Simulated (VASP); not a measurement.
LaNbF3: single point with PBE

The system is LaNbF3.

```
La Nb F
1.0
     4.43052    0.00000    0.00000
    -2.21526    3.83694    0.00000
     0.00000    0.00000    6.06816
La Nb F
1 1 3
Direct
  0.00000 0.00000 0.50000
  0.00000 0.00000 0.00000
  0.50000 0.00000 0.00000
  0.00000 0.50000 0.00000
  0.50000 0.50000 0.00000
```

The cell was generated, and may not be a known phase.

```yaml
Program: VASP 6.6.1
Task: single point
Functional: PBE
Potentials_or_basis: VASP PAW PBE potentials, release 64 (La, Nb_sv, F)
Cutoff: 600 eV
k_mesh: 4 × 4 × 3
Occupations: gaussian, width 0.2 eV
Spin: no spin polarisation
```

| Quantity | Value |
| --- | --- |
| Pressure | -0.2 GPa |
| Band gap on the k mesh | zero (an odd number of electrons rules out a gap without spin polarisation) |

Stress tensor (GPa, compression positive):
```
-0.29  0.00  0.00
 0.00 -0.29  0.00
 0.00  0.00  0.10
```

Levels at points of the mesh, in eV from the Fermi level:
| k point | band 19 | band 20 | band 21 | band 22 | band 23 | band 24 | band 25 | band 26 | band 27 | band 28 |
| --- | --- | --- | --- | --- | --- | --- | --- | --- | --- | --- |
| (0.00, 0.00, 0.00) | -2.31 | -1.79 | -1.79 | -1.52 | -0.69 | -0.69 | 0.88 | 0.88 | 1.09 | 1.41 |
| (0.50, 0.00, 0.00) | -4.09 | -2.04 | -1.94 | -0.55 | -0.19 | 0.14 | 1.21 | 1.22 | 1.36 | 1.41 |

It took 51 s on 1 thread of Intel Xeon 8481C (shared host), peak memory 0.26 GiB.

Caveat: the k points lie up to 0.41 Å⁻¹ apart, too coarse for converged energies and pressures of a metal; spin-orbit coupling is left out, which moves the levels of the heavy elements; an odd number of electrons without spin polarisation forces a metal; a magnetic or distorted state may lie lower.
